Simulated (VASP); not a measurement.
Input of a VASP 6.6.1 run:

Contents of INCAR:

```
SYSTEM = Ba2HgW2
PREC = Accurate
ENCUT = 500
EDIFF = 1E-6
ISMEAR = 0
SIGMA = 0.2
LREAL = .FALSE.
LASPH = .TRUE.
NELM = 120
ALGO = Normal
ISIF = 2
LWAVE = .FALSE.
LCHARG = .TRUE.
GGA = PE
LELF = .TRUE.
LVHAR = .TRUE.
NBANDS = 38
GGA_COMPAT = .FALSE.
```

File KPOINTS:

```
Automatic mesh
0
G
  4 4 2
  0 0 0
```

POSCAR

```
Ba2HgW2
1.0
    3.6956006741      0.0000000000      0.0000000000
    0.0000000000      3.6956006741      0.0000000000
    0.0000000000      0.0000000000     11.0272349702
Ba Hg W
2 1 2
Direct
    0.5000000000      0.5000000000      0.7196867132
    0.5000000000      0.5000000000      0.2803132868
    0.0000000000      0.0000000000      0.5000000000
    0.5000000000      0.5000000000      0.0000000000
    0.0000000000      0.0000000000      0.0000000000
```

Potentials or basis: VASP PAW PBE potentials, release 64 (Ba_sv, Hg, W_sv).

Launch:

```sh
$ cat potpaw_PBE.64/Ba_sv/POTCAR potpaw_PBE.64/Hg/POTCAR potpaw_PBE.64/W_sv/POTCAR > POTCAR
$ mpirun -np 1 vasp_std > vasp.out
```

(1) What does it give for the largest force?

(2) What does it give for the pressure?

(3) Estimate the band gap on the k mesh.

## Answers

(1) 0.091 eV/Å.

(2) 0.7 GPa.

(3) zero (bands 30 and 31 overlap by 0.59 eV).

Caveat: the k points lie up to 0.43 Å⁻¹ apart, too coarse for converged energies and pressures of a metal; spin-orbit coupling is left out, which moves the levels of the heavy elements.

The PBE single point behind this (5 atoms in its input) took 76 s (wall time) on one MPI rank of Intel Xeon 8481C. The host was shared with other jobs.
